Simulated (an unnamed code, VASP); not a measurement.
## Two plane-wave programs on GaSb3

File INCAR:

```
SYSTEM = GaSb3
PREC     = Accurate       ! precision mode
ENCUT    = 520            ! plane-wave cutoff, eV
EDIFF    = 1E-6           ! SCF threshold, eV
ISMEAR   = 0              ! smearing method
SIGMA    = 0.15           ! smearing width, eV
LREAL    = .False.        ! projectors in reciprocal space
LASPH    = .True.         ! aspherical terms in the spheres
NELM     = 100            ! most SCF steps
ALGO     = Normal         ! electronic algorithm
ISIF     = 2              ! what is computed and relaxed
LWAVE    = .False.        ! write WAVECAR
LCHARG   = .False.        ! write CHGCAR
GGA      = PS             ! functional
IVDW     = 12             ! dispersion correction
NBANDS   = 22             ! bands
```

The input KPOINTS:

```
Automatic mesh
0
Gamma
  10 10 10
  0 0 0
```

Contents of POSCAR:

```
GaSb3
1.0
    0.0000000000      3.4900328236      3.5857729617
    3.4900328236      0.0000000000      3.5857729617
    3.4900328236      3.4900328236      0.0000000000
Ga Sb
1 3
Direct
    0.0000000000      0.0000000000      0.0000000000
    0.2557170379      0.2442829621      0.2442829621
    0.7442829621      0.7557170379      0.7557170379
    0.5000000000      0.5000000000      0.5000000000
```

Input for the unnamed code:

```yaml
crystal:
  lattice:
    - [0.0, 3.4900328236, 3.5857729617]
    - [3.4900328236, 0.0, 3.5857729617]
    - [3.4900328236, 3.4900328236, 0.0]
  atoms:
    - { symbol: Ga, position: [0.0, 0.0, 0.0] }
    - { symbol: Sb, position: [0.2557170379, 0.2442829621, 0.2442829621] }
    - { symbol: Sb, position: [0.7442829621, 0.7557170379, 0.7557170379] }
    - { symbol: Sb, position: [0.5, 0.5, 0.5] }
basis:
  ecutwfc: 420
kpoints:
  mp_grid: { grid: [10, 10, 10] }
hamiltonian:
  xc: pbesol
  pseudopotentials: { kind: paw, paw: { folder: soft_1 } }
  dispersion: d3bj
scf:
  occupations: { method: gaussian, width: 0.15 }
output:
  forces: true
  stress: true
  eigenvalues: true
```

Change from the starting cell: mode 4 frozen in at -0.041 Å, equal normal strain along x and y -0.0267.

Alike in both runs: task single point; functional PBEsol; dispersion D3(BJ); k mesh 10 × 10 × 10; occupations gaussian, width 0.15 eV; no spin polarisation.

|  | VASP | unnamed code |
| --- | --- | --- |
| version | VASP 6.6.1 | unnamed code |
| potentials or method | VASP PAW PBE potentials, release 64 (Ga_d, Sb) | scalar-relativistic, plane waves, PAW |
| plane-wave cutoff (eV) | 520 | 420 |
| valence electrons in the cell | 28 | 58 |

VASP gave:

```
gap on the k mesh at the Fermi level (eV)                     : none
pressure (GPa)                                                : 4.8
traceless stress, the component that is largest in VASP (GPa) : -1.33
rms of the force components (eV/Å)                            : 0.092
```

**Question.** What did the unnamed code give for the same quantities?

**Answer.** gap on the k mesh at the Fermi level (eV): none; pressure (GPa): 4.7; traceless stress, the component that is largest in VASP (GPa): -1.32; rms of the force components (eV/Å): 0.090.

VASP's potentials were made for PBE, not for PBEsol, and the unnamed code warns of the same on its side. Atom by atom the forces differ by 0.002 eV/Å (rms over components). A gap of «none» marks a metal or a gap that the smearing closes. VASP's potentials hold 28 valence electrons a cell and the unnamed code's 58, so a difference there can come from the potentials and not from the codes.

Neither program's run includes spin-orbit coupling.

Run times:

- unnamed code: 46 s of wall time on 2 threads of an Arm Neoverse N1, started by `dft run input.yaml --threads 2 --pin off --max-ram 4096MiB --backend cpu --events-out ev --progress --plain --runs-dir out`.

Each time is that of a single run on a host shared with other jobs, which can slow it. A run may also have computed things that aren't shown. The unnamed code was a development build.
